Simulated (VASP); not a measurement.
# AlO2 (Pn-3m) in VASP: relaxation of cell and atoms with PBE

Aim: the relaxation of cell and atoms of AlO2 with PBE.

Program: VASP 6.6.1. These are calculated values, not measurements. Logs are shortened: lines on timing, memory, paths and dates and some standing lists are left out, and cuts for length are marked.

## (1) The cell of the first run

The structure is cubic, space group Pn-3m (No. 224). Conventional cell: a = 4.079 Å, b = 4.079 Å, c = 4.079 Å, α = 90.00°, β = 90.00°, γ = 90.00°. Within 2.3 Å of Al (site symmetry -43m) lie 4 O at 1.77 Å. Within 2.3 Å of O (site symmetry -3m) lie 2 Al at 1.77 Å.

The cell was generated, and may not be a known phase.

## (2) Relaxation of cell and atoms, PBE, collinear spin, ferromagnetic start

Input file INCAR:

```
SYSTEM = AlO2
ALGO = Normal ; EDIFF = 1E-6
EDIFFG = -0.01 ; ENCUT = 600
GGA = PE ; IBRION = 2
ISIF = 3 ; ISMEAR = 0
ISPIN = 2 ; LASPH = .True.
LCHARG = .False. ; LORBIT = 11
LREAL = .False. ; LWAVE = .False.
MAGMOM = 0 0 0.46 0.46 0.46 0.46 ; NELM = 150
NSW = 100 ; PREC = Accurate
SIGMA = 0.1
```

Input file KPOINTS:

```
k-points
0
Gamma
  10 10 10
  0 0 0
```

Input file POSCAR:

```
AlO2
1.0
    4.0785518473      0.0000000000      0.0000000000
    0.0000000000      4.0785518473      0.0000000000
    0.0000000000      0.0000000000      4.0785518473
Al O
2 4
Direct
    0.0000000000      0.0000000000      0.0000000000
    0.5000000000      0.5000000000      0.5000000000
    0.7500000000      0.2500000000      0.7500000000
    0.2500000000      0.7500000000      0.7500000000
    0.2500000000      0.2500000000      0.2500000000
    0.7500000000      0.7500000000      0.2500000000
```

Potentials or basis: VASP PAW PBE potentials, release 64 (Al, O).

On the command line:

```sh
$ cat potpaw_PBE.64/Al/POTCAR potpaw_PBE.64/O/POTCAR > POTCAR
$ mpirun -np 1 vasp_std > vasp.out
```

OUTCAR:

```text
SYSTEM = AlO2
   EDIFF = 1E-6
   EDIFFG = -0.01
   ENCUT = 600
   GGA = PE
   IBRION = 2
   ISIF = 3
   ISMEAR = 0
   ISPIN = 2
   LASPH = .True.
   LORBIT = 11
   LREAL = .False.
   NELM = 150
   NSW = 100
   PREC = Accurate

 ion  position               nearest neighbor table
   1  0.000  0.000  0.000-   3 1.77   4 1.77   5 1.77   6 1.77
   2  0.500  0.500  0.500-   3 1.77   4 1.77   5 1.77   6 1.77
   3  0.750  0.250  0.750-   1 1.77   2 1.77
   4  0.250  0.750  0.750-   1 1.77   2 1.77
   5  0.250  0.250  0.250-   1 1.77   2 1.77
   6  0.750  0.750  0.250-   1 1.77   2 1.77

  LATTYP: Found a simple cubic cell.
 ALAT       =     4.0785518473

  Lattice vectors:

 A1 = (   4.0785518473,   0.0000000000,   0.0000000000)
 A2 = (   0.0000000000,   4.0785518473,   0.0000000000)
 A3 = (   0.0000000000,   0.0000000000,   4.0785518473)

Analysis of symmetry for initial positions (statically):
=====================================================================
 Subroutine PRICEL returns:
 Original cell was already a primitive cell.

 Routine SETGRP: Setting up the symmetry group for a
 simple cubic supercell.

 Subroutine GETGRP returns: Found 48 space group operations
 (whereof 24 operations were pure point group operations)
 out of a pool of 48 trial point group operations.

The static configuration has the point symmetry T_d .
 The point group associated with its full space group is O_h .

Analysis of symmetry for dynamics (positions and initial velocities):
=====================================================================
 Subroutine PRICEL returns:
 Original cell was already a primitive cell.

 Routine SETGRP: Setting up the symmetry group for a
 simple cubic supercell.

 Subroutine GETGRP returns: Found 48 space group operations
 (whereof 24 operations were pure point group operations)
 out of a pool of 48 trial point group operations.

The dynamic configuration has the point symmetry T_d .
 The point group associated with its full space group is O_h .

Analysis of structural, dynamic, and magnetic symmetry:
=====================================================================
 Subroutine PRICEL returns:
 Original cell was already a primitive cell.

 Routine SETGRP: Setting up the symmetry group for a
 simple cubic supercell.

 Subroutine GETGRP returns: Found 48 space group operations
 (whereof 24 operations were pure point group operations)
 out of a pool of 48 trial point group operations.

The overall configuration has the point symmetry T_d .
 The point group associated with its full space group is O_h .

 Subroutine INISYM returns: Found 48 space group operations
 (whereof 24 operations are pure point group operations),
 and found     1 'primitive' translations

----------------------------------------------------------------------------------------

                                     Primitive cell

  volume of cell :      67.8450

  direct lattice vectors                    reciprocal lattice vectors
     4.078551847  0.000000000  0.000000000     0.245185065  0.000000000  0.000000000
     0.000000000  4.078551847  0.000000000     0.000000000  0.245185065  0.000000000
     0.000000000  0.000000000  4.078551847     0.000000000  0.000000000  0.245185065

  length of vectors
     4.078551847  4.078551847  4.078551847     0.245185065  0.245185065  0.245185065

  position of ions in fractional coordinates (direct lattice)
     0.000000000  0.000000000  0.000000000
     0.500000000  0.500000000  0.500000000
     0.750000000  0.250000000  0.750000000
     0.250000000  0.750000000  0.750000000
     0.250000000  0.250000000  0.250000000
     0.750000000  0.750000000  0.250000000

  ion indices of the primitive-cell ions
   primitive index   ion index
                 1           1
                 2           2
                 3           3
                 4           4
                 5           5
                 6           6

----------------------------------------------------------------------------------------
[... 27 lines left out ...]
  0.000000  0.000000  0.000000      1.000000
  0.100000  0.000000  0.000000      6.000000
  0.200000  0.000000  0.000000      6.000000
  0.300000  0.000000  0.000000      6.000000
  0.400000  0.000000  0.000000      6.000000
  0.500000  0.000000  0.000000      3.000000
[... 16 lines left out ...]
  0.200000  0.100000  0.100000     24.000000
  0.300000  0.100000  0.100000     24.000000
 [... further k-points ...]
   k-points           NKPTS =     56   k-points in BZ     NKDIM =     56   number of bands    NBANDS=     20
   number of dos      NEDOS =    301   number of ions     NIONS =      6
   total plane-waves  NPLWV =  46656
   dimension x,y,z NGX =    36 NGY =   36 NGZ =   36
   dimension x,y,z NGXF=    72 NGYF=   72 NGZF=   72
   ions per type =               2   4
   NGX,Y,Z   is equivalent  to a cutoff of  14.67, 14.67, 14.67 a.u.
   NGXF,Y,Z  is equivalent  to a cutoff of  29.35, 29.35, 29.35 a.u.
 SYSTEM =  AlO2
   PREC   = accura    normal or accurate (medium, high low for compatibility)
   ISTART =      0    job   : 0-new  1-cont  2-samecut
   ICHARG =      2    charge: 1-file 2-atom 10-const
   ISPIN  =      2    spin polarized calculation?
   LNONCOLLINEAR =      F non collinear calculations
   LSORBIT =      F    spin-orbit coupling
   LASPH  =      T    aspherical Exc in radial PAW
   ENCUT  =  600.0 eV  44.10 Ry    6.64 a.u.   8.15  8.15  8.15*2*pi/ulx,y,z
   NELM   =    150;   NELMIN=  2; NELMDL= -5     # of ELM steps
   EDIFF  = 0.1E-05   stopping-criterion for ELM
   LREAL  =      F    real-space projection
   EDIFFG = -.1E-01   stopping-criterion for IOM
   NSW    =    100    number of steps for IOM
   IBRION =      2    ionic relax: 0-MD 1-quasi-New 2-CG
   NFREE  =      1    steps in history (QN), initial steepest desc. (CG)
   ISIF   =      3    stress and relaxation
   ISYM   =      2    0-nonsym 1-usesym 2-fastsym
   POTIM  = 0.5000    time-step for ionic-motion
   TEBEG  =    0.0;   TEEND  =   0.0 temperature during run
   PSTRESS=    0.0 pullay stress
   NELECT =      30.0000    total number of electrons
   NUPDOWN=      -1.0000    fix difference up-down
   EMIN   =  10.00;   EMAX   =-10.00  energy-range for DOS
   EFERMI =   0.00;   METHOD = LEGACY
   ISMEAR =     0;   SIGMA  =   0.10  broadening in eV -4-tet -1-fermi 0-gaus
   EFERMI_NEDOS =   21; number of points for ismear=-14 and -15
   IALGO  =     38    algorithm
   IMIX   =      4    mixing-type and parameters
     AMIX     =   0.40;   BMIX     =  1.00
     AMIX_MAG =   1.60;   BMIX_MAG =  1.00
  volume/ion in A,a.u.               =      11.31        76.31
  Fermi-wavevector in a.u.,A,eV,Ry     =   1.247219  2.356901 21.164602  1.555554
  Thomas-Fermi vector in A             =   2.381361
   LORBIT       =     11    0 simple, 1 ext, 2 COOP (PROOUT), +10 PAW based schemes
   GGA     = PE    functional components
   LHFCALC =     F    Hartree Fock is set to
   AEXX    =    0.0000 exact exchange contribution
   IVDW    =     0    specifies the selected vdW correction
   LEPSILON=     F    determine dielectric tensor
   LRPA    =     F    only Hartree local field effects (RPA)
 conjugate gradient relaxation of ions
 spin polarized calculation
 Gauss-broadening in eV      SIGMA  =   0.10
  energy-cutoff  :      600.00
  volume of cell :       67.85
 maximum number of plane-waves:      2301
 NGX is ok and might be reduce to    36

 number of electron      29.9999985 magnetization       1.9999976

 Free energy of the ion-electron system (eV)
  ---------------------------------------------------
  ext. energy  EPLUGINS =         0.00000000
  ---------------------------------------------------
  free energy    TOTEN  =       -38.98678041 eV

  energy without entropy =      -38.95877430  energy(sigma->0) =      -38.97277735

 E-fermi :   2.3693     XC(G=0): -10.0765

 val. band max:        2.3671640948   @ k =   0.5000   0.2000   0.0000
 cond. band min:       2.3693283538   @ k =   0.4000   0.1000   0.0000
 fundamental gap:      0.0021642590
 Fermi energy:         2.3692834616

 spin component 1

 k-point     1 :       0.0000    0.0000    0.0000
  band No.  band energies     occupation
      1     -16.0441      1.00000
      2     -14.4390      1.00000
      3     -14.4390      1.00000
      4     -14.4390      1.00000
      5      -3.9721      1.00000
      6      -1.2683      1.00000
[... 541 lines left out ...]
     19      11.0966      0.00000
     20      11.1046      0.00000

 [... further k-points ...]

 spin component 2

 k-point     1 :       0.0000    0.0000    0.0000
  band No.  band energies     occupation
      1     -15.3743      1.00000
      2     -13.6614      1.00000
      3     -13.6614      1.00000
      4     -13.6614      1.00000
      5      -3.7493      1.00000
      6      -0.8925      1.00000
[... 541 lines left out ...]
     19      11.1821      0.00000
     20      11.1950      0.00000

 [... further k-points ...]
[... 5 lines left out ...]
  --------------------------------------------------------------------------------------
  -------------------------------------------------------------------------------------
  Total        0.0063790      0.0063790      0.0063790     -0.0000000      0.0000000      0.0000000
  in kB        0.1506414      0.1506414      0.1506414     -0.0000000      0.0000000      0.0000000
  external PRESSURE =       0.1506414 kB  Pullay stress =       0.0000000 kB

 VOLUME and BASIS-vectors are now :
 -----------------------------------------------------------------------------
  energy-cutoff  :      600.00
  volume of cell :       67.85
      direct lattice vectors                 reciprocal lattice vectors
     4.078551847  0.000000000  0.000000000     0.245185065  0.000000000  0.000000000
     0.000000000  4.078551847  0.000000000     0.000000000  0.245185065  0.000000000
     0.000000000  0.000000000  4.078551847     0.000000000  0.000000000  0.245185065

 POSITION                                       TOTAL-FORCE (eV/Angst)
 -----------------------------------------------------------------------------------
      0.00000      0.00000      0.00000         0.000000     -0.000000     -0.000000
      2.03928      2.03928      2.03928         0.000000     -0.000000     -0.000000
      3.05891      1.01964      3.05891        -0.000000      0.000000     -0.000000
      1.01964      3.05891      3.05891         0.000000     -0.000000      0.000000
      1.01964      1.01964      1.01964        -0.000000     -0.000000     -0.000000
      3.05891      3.05891      1.01964        -0.000000     -0.000000     -0.000000
 -----------------------------------------------------------------------------------
    total drift:                                0.000000      0.000000     -0.000000

  FREE ENERGIE OF THE ION-ELECTRON SYSTEM (eV)
  ---------------------------------------------------
  free  energy   TOTEN  =       -38.9867804057 eV

  energy  without entropy=      -38.9587743002  energy(sigma->0) =      -38.97277735

 reached required accuracy - stopping structural energy minimisation

 total charge

# of ion       s       p       d       tot
------------------------------------------
    1        0.333   0.433   0.000   0.766
    2        0.333   0.433   0.000   0.766
    3        1.563   3.467   0.000   5.030
    4        1.563   3.467   0.000   5.030
    5        1.563   3.467   0.000   5.030
    6        1.563   3.467   0.000   5.030
--------------------------------------------------
tot          6.918  14.736   0.000  21.653

 magnetization (x)

# of ion       s       p       d       tot
------------------------------------------
    1       -0.006  -0.008   0.000  -0.014
    2       -0.006  -0.008   0.000  -0.014
    3        0.006   0.420   0.000   0.425
    4        0.006   0.420   0.000   0.425
    5        0.006   0.420   0.000   0.425
    6        0.006   0.420   0.000   0.425
--------------------------------------------------
tot          0.011   1.663   0.000   1.674
```

Run time: 91 s. Hardware: 1 thread of Intel Xeon Platinum 8488C (Sapphire Rapids), shared host; peak memory 0.32 GiB.

Results:

* Free energy: -38.9868 eV
* Pressure after relaxing: 0.0 GPa
* Band gap on the k mesh: zero (filled and empty bands overlap)
* Net moment: 2.00 μB per cell
* Site moments: Al -0.01; O +0.42 μB
* Valence electrons inside the program's atomic spheres: Al 0.77; O 5.03

Final structure:
```xyz
6
Lattice="4.0786 0.0000 0.0000 0.0000 4.0786 0.0000 0.0000 0.0000 4.0786" Properties=species:S:1:pos:R:3 pbc="T T T"
Al    0.0000    0.0000    0.0000
Al    2.0393    2.0393    2.0393
O     3.0589    1.0196    3.0589
O     1.0196    3.0589    3.0589
O     1.0196    1.0196    1.0196
O     3.0589    3.0589    1.0196
```

Levels at points of the mesh, in eV from the Fermi level:
Spin up:
```csv
k point,band 12,band 13,band 14,band 15,band 16,band 17,band 18,band 19,band 20
"(0.00, 0.00, 0.00)",-1.24,-1.24,-0.74,-0.74,-0.74,5.14,7.41,7.41,7.41
"(0.50, 0.00, 0.00)",-2.55,-1.33,-1.33,-1.03,-1.03,7.83,7.83,9.27,9.27
"(0.50, 0.50, 0.00)",-2.25,-1.18,-1.18,-0.72,-0.72,9.73,9.73,10.01,10.01
"(0.50, 0.50, 0.50)",-0.86,-0.86,-0.52,-0.52,-0.52,8.79,10.67,10.67,10.67
```
Spin down:
```csv
k point,band 12,band 13,band 14,band 15,band 16,band 17
"(0.00, 0.00, 0.00)",-0.28,-0.28,0.21,0.21,0.21,5.36
"(0.50, 0.00, 0.00)",-1.75,-0.44,-0.44,-0.07,-0.07,8.09
"(0.50, 0.50, 0.00)",-1.44,-0.26,-0.26,0.28,0.28,9.94
"(0.50, 0.50, 0.50)",0.12,0.12,0.50,0.50,0.50,8.97
```

Caveat: the relaxation stopped at its first step, so nothing moved.
